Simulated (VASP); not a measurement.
# AlP5 (P-6m2) in VASP: single point with PBE

Aim: the single point of AlP5 with PBE.

All numbers are computed with VASP 6.6.1; they aren't measurements. Logs are shortened: lines on timing, memory, paths and dates and some standing lists are left out, and cuts for length are marked.

## Step 1: The cell of the first run

The structure is hexagonal, space group P-6m2 (No. 187). Conventional cell: a = 3.318 Å, b = 3.318 Å, c = 9.781 Å, α = 90.00°, β = 90.00°, γ = 120.00°. Al (site symmetry -6m2) has 8 P at 2.55 to 3.25 Å and 6 Al at 3.32 Å within 3.4 Å. P (site symmetry 3m) has 11 P at 2.48 to 3.37 Å and 3 Al at 2.55 Å within 3.4 Å. Within 3.4 Å of P (site symmetry 3m) lie 13 P at 2.48 to 3.32 Å and 1 Al at 3.25 Å. P (site symmetry -6m2) has 14 P at 2.52 to 3.32 Å within 3.4 Å.

## Step 2: Single point, PBE

The input, POSCAR:

```
AlP5
1.0
    3.3183095656      0.0000000000      0.0000000000
   -1.6591547828      2.8737403814      0.0000000000
    0.0000000000      0.0000000000      9.7814681927
Al P
1 5
Direct
    0.0000000000      0.0000000000      0.0000000000
    0.3333333333      0.6666666667      0.8278465032
    0.0000000000      0.0000000000      0.6675664601
    0.3333333333      0.6666666667      0.5000000000
    0.0000000000      0.0000000000      0.3324335399
    0.3333333333      0.6666666667      0.1721534968
```

The input, INCAR.step1:

```
SYSTEM = AlP5
ALGO = Normal
EDIFF = 1E-7
ENCUT = 520
GGA = PE
ISIF = 2
ISMEAR = 0
LASPH = .True.
LCHARG = .True.
LREAL = .False.
LWAVE = .False.
NBANDS = 23
NELM = 100
PREC = Accurate
SIGMA = 0.1
```

The input, KPOINTS.step1:

```
k-points
0
Gamma
  18 18 4
  0 0 0
```

The input, INCAR.step2:

```
SYSTEM = AlP5
ALGO = Normal
EDIFF = 1E-7
ENCUT = 520
GGA = PE
ICHARG = 11
ISIF = 2
ISMEAR = -5
LASPH = .True.
LCHARG = .False.
LORBIT = 10
LREAL = .False.
LWAVE = .False.
NBANDS = 23
NEDOS = 2001
NELM = 100
PREC = Accurate
SIGMA = 0.1
```

The input, KPOINTS.step2:

```
k-points
0
Gamma
  27 27 6
  0 0 0
```

Potentials or basis: VASP PAW PBE potentials, release 64 (Al, P).

Started as:

```console
$ cat potpaw_PBE.64/Al/POTCAR potpaw_PBE.64/P/POTCAR > POTCAR
$ cp INCAR.step1 INCAR
$ cp KPOINTS.step1 KPOINTS
$ mpirun -np 1 vasp_std > vasp.out
$ cp INCAR.step2 INCAR
$ cp KPOINTS.step2 KPOINTS
$ mpirun -np 1 vasp_std > vasp.out
```

OUTCAR:

```text
SYSTEM = AlP5
   EDIFF = 1E-7
   ENCUT = 520
   GGA = PE
   ICHARG = 11
   ISIF = 2
   ISMEAR = -5
   LASPH = .True.
   LORBIT = 10
   LREAL = .False.
   NELM = 100
   PREC = Accurate

 ion  position               nearest neighbor table
   1  0.000  0.000  0.000-   2 2.55   6 2.55   2 2.55   6 2.55   2 2.55   6 2.55
   2  0.333  0.667  0.828-   3 2.48   3 2.48   3 2.48   1 2.55   1 2.55   1 2.55
   3  0.000  0.000  0.668-   2 2.48   2 2.48   2 2.48   4 2.52   4 2.52   4 2.52
   4  0.333  0.667  0.500-   3 2.52   5 2.52   3 2.52   5 2.52   3 2.52   5 2.52
   5  0.000  0.000  0.332-   6 2.48   6 2.48   6 2.48   4 2.52   4 2.52   4 2.52
   6  0.333  0.667  0.172-   5 2.48   5 2.48   5 2.48   1 2.55   1 2.55   1 2.55

  LATTYP: Found a hexagonal cell.
 ALAT       =     3.3183095656
 C/A-ratio  =     2.9477262441

  Lattice vectors:

 A1 = (   3.3183095656,   0.0000000000,   0.0000000000)
 A2 = (  -1.6591547828,   2.8737403814,   0.0000000000)
 A3 = (   0.0000000000,   0.0000000000,   9.7814681927)

Analysis of symmetry for initial positions (statically):
=====================================================================
 Subroutine PRICEL returns:
 Original cell was already a primitive cell.

 Routine SETGRP: Setting up the symmetry group for a
 hexagonal supercell.

 Subroutine GETGRP returns: Found 12 space group operations
 (whereof 12 operations were pure point group operations)
 out of a pool of 24 trial point group operations.

The static configuration has the point symmetry D_3h.

Analysis of symmetry for dynamics (positions and initial velocities):
=====================================================================
 Subroutine PRICEL returns:
 Original cell was already a primitive cell.

 Routine SETGRP: Setting up the symmetry group for a
 hexagonal supercell.

 Subroutine GETGRP returns: Found 12 space group operations
 (whereof 12 operations were pure point group operations)
 out of a pool of 24 trial point group operations.

The dynamic configuration has the point symmetry D_3h.

 Subroutine INISYM returns: Found 12 space group operations
 (whereof 12 operations are pure point group operations),
 and found     1 'primitive' translations

----------------------------------------------------------------------------------------

                                     Primitive cell

  volume of cell :      93.2757

  direct lattice vectors                    reciprocal lattice vectors
     3.318309566  0.000000000  0.000000000     0.301358261  0.173989273  0.000000000
    -1.659154783  2.873740381  0.000000000     0.000000000  0.347978546  0.000000000
     0.000000000  0.000000000  9.781468193     0.000000000  0.000000000  0.102234141

  length of vectors
     3.318309566  3.318309566  9.781468193     0.347978546  0.347978546  0.102234141

  position of ions in fractional coordinates (direct lattice)
     0.000000000  0.000000000  0.000000000
     0.333333333  0.666666667  0.827846503
     0.000000000  0.000000000  0.667566460
     0.333333333  0.666666667  0.500000000
     0.000000000  0.000000000  0.332433540
     0.333333333  0.666666667  0.172153497

  ion indices of the primitive-cell ions
   primitive index   ion index
                 1           1
                 2           2
                 3           3
                 4           4
                 5           5
                 6           6

----------------------------------------------------------------------------------------

 KPOINTS: k-points

Automatic generation of k-mesh.
 Grid dimensions read from file:
 generate k-points for:   27   27    6

 Generating k-lattice:

  Cartesian coordinates                     Fractional coordinates (reciprocal lattice)
     0.011161417  0.006444047  0.000000000     0.037037037  0.000000000  0.000000000
     0.000000000  0.012888094  0.000000000     0.000000000  0.037037037  0.000000000
     0.000000000  0.000000000  0.017039024     0.000000000  0.000000000  0.166666667

  Length of vectors
     0.012888094  0.012888094  0.017039024

  Shift w.r.t. Gamma in fractional coordinates (k-lattice)
     0.000000000  0.000000000  0.000000000

 TETIRR: Found   4434 inequivalent tetrahedra from    26244

 Subroutine IBZKPT returns following result:
 ===========================================

 Found    300 irreducible k-points:

 Following reciprocal coordinates:
            Coordinates               Weight
  0.000000  0.000000  0.000000      1.000000
  0.037037  0.000000  0.000000      6.000000
  0.074074  0.000000  0.000000      6.000000
  0.111111  0.000000  0.000000      6.000000
  0.148148  0.000000  0.000000      6.000000
  0.185185  0.000000  0.000000      6.000000
[... 16 lines left out ...]
  0.333333  0.037037  0.000000     12.000000
  0.370370  0.037037  0.000000     12.000000
 [... further k-points ...]
   k-points           NKPTS =    300   k-points in BZ     NKDIM =    300   number of bands    NBANDS=     23
   number of dos      NEDOS =   2001   number of ions     NIONS =      6
   total plane-waves  NPLWV =  62720
   dimension x,y,z NGX =    28 NGY =   28 NGZ =   80
   dimension x,y,z NGXF=    56 NGYF=   56 NGZF=  160
   ions per type =               1   5
   NGX,Y,Z   is equivalent  to a cutoff of  14.03, 14.03, 13.60 a.u.
   NGXF,Y,Z  is equivalent  to a cutoff of  28.06, 28.06, 27.19 a.u.
 SYSTEM =  AlP5
   PREC   = accura    normal or accurate (medium, high low for compatibility)
   ISTART =      0    job   : 0-new  1-cont  2-samecut
   ICHARG =     11    charge: 1-file 2-atom 10-const
   ISPIN  =      1    spin polarized calculation?
   LNONCOLLINEAR =      F non collinear calculations
   LSORBIT =      F    spin-orbit coupling
   LASPH  =      T    aspherical Exc in radial PAW
   ENCUT  =  520.0 eV  38.22 Ry    6.18 a.u.   6.17  6.17 18.19*2*pi/ulx,y,z
   NELM   =    100;   NELMIN=  2; NELMDL=  0     # of ELM steps
   EDIFF  = 0.1E-06   stopping-criterion for ELM
   LREAL  =      F    real-space projection
   EDIFFG = 0.1E-05   stopping-criterion for IOM
   NSW    =      0    number of steps for IOM
   IBRION =     -1    ionic relax: 0-MD 1-quasi-New 2-CG
   NFREE  =      0    steps in history (QN), initial steepest desc. (CG)
   ISIF   =      2    stress and relaxation
   ISYM   =      2    0-nonsym 1-usesym 2-fastsym
   POTIM  = 0.5000    time-step for ionic-motion
   TEBEG  =    0.0;   TEEND  =   0.0 temperature during run
   PSTRESS=    0.0 pullay stress
   NELECT =      28.0000    total number of electrons
   NUPDOWN=      -1.0000    fix difference up-down
   EMIN   =  10.00;   EMAX   =-10.00  energy-range for DOS
   EFERMI =   0.00;   METHOD = LEGACY
   ISMEAR =    -5;   SIGMA  =   0.10  broadening in eV -4-tet -1-fermi 0-gaus
   EFERMI_NEDOS =   21; number of points for ismear=-14 and -15
   IALGO  =     38    algorithm
   IMIX   =      4    mixing-type and parameters
     AMIX     =   0.40;   BMIX     =  1.00
     AMIX_MAG =   1.60;   BMIX_MAG =  1.00
  volume/ion in A,a.u.               =      15.55       104.91
  Fermi-wavevector in a.u.,A,eV,Ry     =   1.096153  2.071430 16.348112  1.201552
  Thomas-Fermi vector in A             =   2.232490
   LORBIT       =     10    0 simple, 1 ext, 2 COOP (PROOUT), +10 PAW based schemes
   GGA     = PE    functional components
   LHFCALC =     F    Hartree Fock is set to
   AEXX    =    0.0000 exact exchange contribution
   IVDW    =     0    specifies the selected vdW correction
   LEPSILON=     F    determine dielectric tensor
   LRPA    =     F    only Hartree local field effects (RPA)
 non-spin polarized calculation
 Fermi weights with tetrahedron method with Bloechl corrections
  energy-cutoff  :      520.00
  volume of cell :       93.28
 maximum number of plane-waves:      2538
 NGX is ok and might be reduce to    28

 number of electron      28.0000000 magnetization

 Free energy of the ion-electron system (eV)
  ---------------------------------------------------
  ext. energy  EPLUGINS =         0.00000000
  ---------------------------------------------------
  free energy    TOTEN  =       -29.10741607 eV

  energy without entropy =      -29.10741607  energy(sigma->0) =      -29.10741607

 E-fermi :   8.7606     XC(G=0): -10.8941

 val. band max:        8.8808847057   @ k =   0.1111   0.0741   0.3333
 cond. band min:       8.6539161982   @ k =   0.3333   0.2593   0.0000
 fundamental gap:     -0.2269685075
 Fermi energy:         8.7605650687

 k-point     1 :       0.0000    0.0000    0.0000
  band No.  band energies     occupation
      1      -7.0245      2.00000
      2      -5.8684      2.00000
      3      -4.4625      2.00000
      4      -1.0780      2.00000
      5      -0.0997      2.00000
      6       5.4181      2.00000
[... 15 lines left out ...]
     22      14.7079      0.00000
     23      14.7083      0.00000

 k-point     2 :       0.0370    0.0000    0.0000
  band No.  band energies     occupation
      1      -7.0027      2.00000
      2      -5.8470      2.00000
      3      -4.4414      2.00000
      4      -1.0594      2.00000
      5      -0.0807      2.00000
      6       5.4335      2.00000
[... 15 lines left out ...]
     22      14.5584      0.00000
     23      14.7735      0.00000
[... 544 lines left out ...]
     22      14.3617      0.00000
     23      14.8638      0.00000

 k-point    24 :       0.3704    0.0370    0.0000
  band No.  band energies     occupation
      1      -4.7555      2.00000
      2      -3.6462      2.00000
      3      -2.3562      2.00000
      4      -0.7984      2.00000
      5      -0.2505      2.00000
      6       2.1143      2.00000
[... 15 lines left out ...]
     22      14.0986      0.00000
     23      14.6706      0.00000

 [... further k-points ...]

------------------------ aborting loop because EDIFF is reached ----------------------------------------

  FORCE on cell =-STRESS in cart. coord.  units (eV):
  Direction    XX          YY          ZZ          XY          YZ          ZX
  --------------------------------------------------------------------------------------
  -------------------------------------------------------------------------------------
  Total        0.0294272      0.0294272     -0.2149836      0.0000000      0.0000000      0.0000000
  in kB        0.5054657      0.5054657     -3.6927283      0.0000000      0.0000000      0.0000000
  external PRESSURE =      -0.8939323 kB  Pullay stress =       0.0000000 kB

 VOLUME and BASIS-vectors are now :
 -----------------------------------------------------------------------------
  energy-cutoff  :      520.00
  volume of cell :       93.28
      direct lattice vectors                 reciprocal lattice vectors
     3.318309566  0.000000000  0.000000000     0.301358261  0.173989273  0.000000000
    -1.659154783  2.873740381  0.000000000     0.000000000  0.347978546  0.000000000
     0.000000000  0.000000000  9.781468193     0.000000000  0.000000000  0.102234141

 POSITION                                       TOTAL-FORCE (eV/Angst)
 -----------------------------------------------------------------------------------
      0.00000      0.00000      0.00000         0.000000      0.000000      0.000000
     -0.00000      1.91583      8.09755        -0.000000     -0.000000     -0.023203
      0.00000      0.00000      6.52978         0.000000      0.000000     -0.003947
     -0.00000      1.91583      4.89073        -0.000000      0.000000      0.000000
      0.00000      0.00000      3.25169         0.000000      0.000000      0.003947
     -0.00000      1.91583      1.68391        -0.000000      0.000000      0.023203
 -----------------------------------------------------------------------------------
    total drift:                                0.000099     -0.000057     -0.000000

  FREE ENERGIE OF THE ION-ELECTRON SYSTEM (eV)
  ---------------------------------------------------
  free  energy   TOTEN  =       -29.1074160691 eV

  energy  without entropy=      -29.1074160691  energy(sigma->0) =      -29.10741607

 total charge

# of ion       s       p       d       tot
------------------------------------------
    1        0.420   0.321   0.000   0.741
    2        1.073   1.369   0.000   2.443
    3        1.116   1.231   0.000   2.347
    4        1.106   1.272   0.000   2.378
    5        1.116   1.231   0.000   2.347
    6        1.073   1.369   0.000   2.443
--------------------------------------------------
tot          5.905   6.794   0.000  12.699
```

It took 13 min on 1 thread of Intel Xeon 6975P-C (Granite Rapids), shared host; peak memory 0.57 GiB.

What came out:

| Quantity | Value |
| --- | --- |
| Valence electrons inside the program's atomic spheres | Al 0.74; P 2.44, 2.35, 2.38 (each value once) |
